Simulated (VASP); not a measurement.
A run of VASP 6.6.1 is set up as follows.

File INCAR:

```
PREC     = Accurate       # precision mode
ENCUT    = 500            # plane-wave cutoff, eV
EDIFF    = 1E-6           # SCF threshold, eV
ISMEAR   = 0              # smearing method
SIGMA    = 0.2            # smearing width, eV
LREAL    = F              # projectors in reciprocal space
LASPH    = T              # aspherical terms in the spheres
NELM     = 120            # most SCF steps
ALGO     = Normal         # electronic algorithm
ISIF     = 2              # what is computed and relaxed
LWAVE    = F              # write WAVECAR
LCHARG   = T              # write CHGCAR
GGA      = PE             # functional
LELF     = T              # ELF
LVHAR    = T            
NBANDS   = 30             # bands
GGA_COMPAT= F
```

File KPOINTS:

```
Automatic mesh
0
Gamma
  3 3 4
```

File POSCAR:

```
ZrInTe3
1.0
    6.2580678801      0.0000000031      0.0000000000
   -3.1290339427      5.4196457612      0.0000000000
    0.0000000000      0.0000000000      5.9928219055
Zr In Te
1 1 3
Direct
    0.0000000000      0.0000000000      0.5000000000
    0.0000000000      0.0000000000      0.0000000000
    0.5000000000      0.0000000000      0.5000000000
    0.0000000000      0.5000000000      0.5000000000
    0.5000000000      0.5000000000      0.5000000000
```

Potentials or basis: VASP PAW PBE potentials, release 64 (Zr_sv, In_d, Te).

Command:

```console
$ cat potpaw_PBE.64/Zr_sv/POTCAR potpaw_PBE.64/In_d/POTCAR potpaw_PBE.64/Te/POTCAR > POTCAR
$ mpirun -np 1 vasp_std > vasp.out
```

Question: Estimate the pressure.

Answer: 0.1 GPa.

Question: What does it give for the band gap on the k mesh?

Answer: Zero (an odd number of electrons rules out a gap without spin polarisation).

Caveat: the k points lie up to 0.39 Å⁻¹ apart, too coarse for converged energies and pressures of a metal; spin-orbit coupling is left out, which moves the levels of the heavy elements; an odd number of electrons without spin polarisation forces a metal; a magnetic or distorted state may lie lower.

Time and hardware: the PBE single point behind this (5 atoms in its input) needed 87 s on one MPI rank of Intel Xeon 8481C. The host was shared with other jobs.
